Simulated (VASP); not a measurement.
Mg3O2:

```
Mg O
1.0
     3.97257    0.00000    0.00000
     0.00000    3.97257    0.00000
     0.00000    0.00000    4.23332
Mg O
3 2
Direct
  0.00000 0.50000 0.71333
  0.50000 0.00000 0.71333
  0.50000 0.50000 0.42122
  0.00000 0.50000 0.19733
  0.50000 0.00000 0.19733
```

The cell was generated, and may not be a known phase.

* Program: VASP 6.6.1
* Task: relaxation of cell and atoms
* Functional: PBE
* Potentials or basis: VASP PAW PBE potentials, release 64 (Mg, O)
* Cutoff: 600 eV
* k mesh: 4 × 4 × 4
* Occupations: gaussian, width 0.2 eV
* Spin: no spin polarisation

At the start: pressure 14.3 GPa; volume 13.36 Å³/atom.

**Question.** How do energy, volume and symmetry change on relaxing?

**Answer.** Over 11 steps the energy falls by 1059.7 meV/atom and the volume is 15.83 Å³/atom (+18.5 %); space group P4mm (No. 99, to 0.1 Å) before, P4/mmm (No. 123, to 0.1 Å).

Step by step:
```
step  energy change (eV)  largest force (eV/Å)  pressure (GPa)  volume (Å³)
   1              0.0000                9.4338           14.33        66.81
   2             -4.7357                2.2584            0.33        78.13
   3             -4.8870                2.9648            0.96        82.64
   4             -4.9258                2.6256            0.45        81.31
   5             -5.0382                1.9189           -2.36        83.96
   6             -5.2492                0.4905           -2.67        82.73
   7             -5.2780                0.3733            0.53        79.79
   8             -5.2795                0.3324           -0.09        80.31
   9             -5.2940                0.1603            0.17        79.37
  10             -5.2941                0.1870            0.20        79.30
  11             -5.2984                0.0213           -0.42        79.17
```

Final structure:
```
CELL_PARAMETERS angstrom
4.53735 0.00000 0.00000
0.00000 4.53735 0.00000
0.00000 0.00000 3.84559
ATOMIC_POSITIONS crystal
Mg 0.00000 0.50000 0.74876
Mg 0.50000 0.00000 0.74876
Mg 0.50000 0.50000 0.24797
O 0.00000 0.50000 0.24853
O 0.50000 0.00000 0.24853
```

Caveat: the k points lie up to 0.41 Å⁻¹ apart in the final cell; the volume moved by over 15 % at a fixed basis, so the end points are rough.

The PBE cell relaxation behind this (5 atoms in its input) took 3.3 min (wall time) on one MPI rank of Intel Xeon (Emerald Rapids). The command was `mpirun -np 1 vasp_std > vasp.out`. The host was shared with other jobs.
